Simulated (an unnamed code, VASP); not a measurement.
## TiAl3: VASP beside the unnamed code

```
Ti Al
1.0
     2.84699    0.00000    0.00000
     0.00000    2.84699    0.00000
     0.00000    0.00000    8.17028
Ti Al
1 3
Direct
  0.00000 0.00000 0.50000
  0.50000 0.50000 0.00000
  0.50000 0.50000 0.50000
  0.00000 0.00000 0.00000
```

Alike in both runs: task relaxation of cell and atoms; functional PBE; k mesh 6 × 6 × 2; occupations gaussian, width 0.1 eV; no spin polarisation.

```csv
,VASP,unnamed code
version,VASP 6.6.1,unnamed code
potentials or method,"VASP PAW PBE potentials, release 64 (Ti_sv, Al), cutoff 600 eV","scalar-relativistic, plane waves, PAW"
valence electrons in the cell,21,21
```

|  | VASP | unnamed code | unnamed code less VASP |
| --- | --- | --- | --- |
| gap on the k mesh at the Fermi level, each at its own relaxed structure (eV) | none | none | - |
| relaxed volume (Å³/atom) | 19.65 | 19.78 | +0.128 |
| relaxed cell length with the largest relative difference (Å) | 3.826 | 3.839 | +0.0134 |

A gap of «none» marks a metal or a gap that the smearing closes.

The k mesh is coarse, so the values compare programs but aren't converged. Noted on VASP's run: the volume moved by over 15 %.

Time and hardware:

- unnamed code: 11 s of wall time on 1 thread of an AMD EPYC 9R45 (Zen 5), started by `dft run input.yaml --threads 1 --pin off --max-ram 2560MiB --backend cpu --events-out ev --progress --plain --runs-dir out`.

Each run was timed once on a host shared with other jobs, which can slow it. The unnamed code's time covers its whole relaxation, of 16 steps. The unnamed code was a development build. These times show the scale of the cost.
